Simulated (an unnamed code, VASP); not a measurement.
# SrTe in VASP and in the unnamed code

POSCAR

```
SrTe
1.0
    4.0879160000      0.0000000000      0.0000000000
    0.0000000000      4.0879160000      0.0000000000
    0.0000000000      0.0000000000      4.0879160000
Sr Te
1 1
Direct
    0.0000000000      0.0000000000      0.0000000000
    0.5000000000      0.5000000000      0.5000000000
```

File INCAR.step1:

```
SYSTEM = SrTe
PREC     = Accurate       ! precision mode
ENCUT    = 550            ! plane-wave cutoff, eV
ISMEAR   = 0              ! smearing method
SIGMA    = 0.1            ! smearing width, eV
LREAL    = .FALSE.        ! projectors in reciprocal space
LASPH    = .TRUE.         ! aspherical terms in the spheres
NELM     = 120            ! most SCF steps
NBANDS   = 15             ! bands
GGA      = PE             ! functional
ALGO     = Normal         ! electronic algorithm
EDIFF    = 1E-5           ! SCF threshold, eV
LWAVE    = .TRUE.         ! write WAVECAR
LCHARG   = .FALSE.        ! write CHGCAR
GGA_COMPAT= .FALSE.
```

File INCAR.step2:

```
SYSTEM = SrTe
PREC     = Accurate       ! precision mode
ENCUT    = 550            ! plane-wave cutoff, eV
EDIFF    = 1E-6           ! SCF threshold, eV
ISMEAR   = 0              ! smearing method
SIGMA    = 0.1            ! smearing width, eV
LREAL    = .FALSE.        ! projectors in reciprocal space
LASPH    = .TRUE.         ! aspherical terms in the spheres
NELM     = 120            ! most SCF steps
ALGO     = Normal         ! electronic algorithm
ISIF     = 2              ! what is computed and relaxed
LWAVE    = .FALSE.        ! write WAVECAR
LCHARG   = .FALSE.        ! write CHGCAR
METAGGA  = R2SCAN         ! meta-GGA
LMIXTAU  = .TRUE.       
NBANDS   = 15             ! bands
ISTART   = 1            
GGA_COMPAT= .FALSE.
```

Contents of KPOINTS:

```
regular mesh
0
G
  4 4 4
  0 0 0
```

Input for the unnamed code:

```yaml
crystal:
  lattice:
    - [4.087916, 0.0, 0.0]
    - [0.0, 4.087916, 0.0]
    - [0.0, 0.0, 4.087916]
  atoms:
    - { symbol: Sr, position: [0.0, 0.0, 0.0] }
    - { symbol: Te, position: [0.5, 0.5, 0.5] }
basis:
  ecutwfc: 500
kpoints:
  mp_grid: { grid: [4, 4, 4] }
hamiltonian:
  xc: r2scan
scf:
  occupations: { method: gaussian, width: 0.1 }
output:
  forces: true
  stress: true
  eigenvalues: true
```

Alike in both runs: task single point; functional r2SCAN; k mesh 4 × 4 × 4; occupations gaussian, width 0.1 eV; no spin polarisation.

```csv
,VASP,unnamed code
version,VASP 6.6.1,unnamed code
potentials or method,"VASP PAW PBE potentials, release 64 (Sr_sv, Te), cutoff 550 eV","scalar-relativistic, plane waves, PAW"
valence electrons in the cell,16,26
```

The unnamed code gave:

| Property | Result |
| --- | --- |
| gap on the k mesh at the Fermi level (eV) | 0.90 |
| least direct gap on the mesh (eV) | 0.90 |
| pressure (GPa) | -0.1 |

Q: Estimate VASP's values.

A: gap on the k mesh at the Fermi level (eV): 0.88; least direct gap on the mesh (eV): 0.88; pressure (GPa): 0.1.

VASP's potentials were made for PBE, not for r2SCAN. With one functional, cell and mesh, what is left measures potentials, basis and numerics. VASP's potentials hold 16 valence electrons a cell and the unnamed code's 26, so a difference there can come from the potentials and not from the codes.

Spin-orbit coupling is off throughout.

Cost of the runs:

- unnamed code: 3 s of wall time on 1 thread (processor not recorded), started by `dft run input.yaml --threads 1 --pin off --max-ram 1228MiB --backend cpu --events-out ev --progress --plain --runs-dir out`.

Each time is that of a single run on a shared host, so it is rough. A time includes anything else that the run computed. The unnamed code was a development build.
